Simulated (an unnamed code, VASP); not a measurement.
TlSi2 in VASP and in the unnamed code

```
CELL_PARAMETERS angstrom
0.00000 3.06576 3.06576
3.06576 0.00000 3.06576
3.06576 3.06576 0.00000
ATOMIC_POSITIONS crystal
Tl 0.00000 0.00000 0.00000
Si 0.25000 0.25000 0.25000
Si 0.75000 0.75000 0.75000
```

Alike in both runs: task single point; functional PBE; k mesh 6 × 6 × 6; occupations gaussian, width 0.1 eV; no spin polarisation.

```csv
,VASP,unnamed code
version,VASP 6.6.1,unnamed code
potentials or method,"VASP PAW PBE potentials, release 64 (Tl_d, Si)","scalar-relativistic, plane waves, PAW"
plane-wave cutoff (eV),520,420
valence electrons in the cell,21,21
```

|  | VASP | unnamed code | unnamed code less VASP |
| --- | --- | --- | --- |
| gap on the k mesh at the Fermi level (eV) | none | none | - |
| pressure (GPa) | 21.8 | 21.8 | +0.06 |

A gap of «none» marks a metal or a gap that the smearing closes. The functional is the same, so the differences come from potentials, cutoffs and numerics.

Neither program's run includes spin-orbit coupling.

How long it took:

- unnamed code: 1.2 s of wall time on 1 thread of an Arm Neoverse V1, started by `dft run input.yaml --threads 1 --pin off --max-ram 2560MiB --backend cpu --events-out ev --progress --plain --runs-dir out`.

Each run was timed once on a shared host, so it is rough. A run may also have computed things that aren't shown. The unnamed code was a development build.
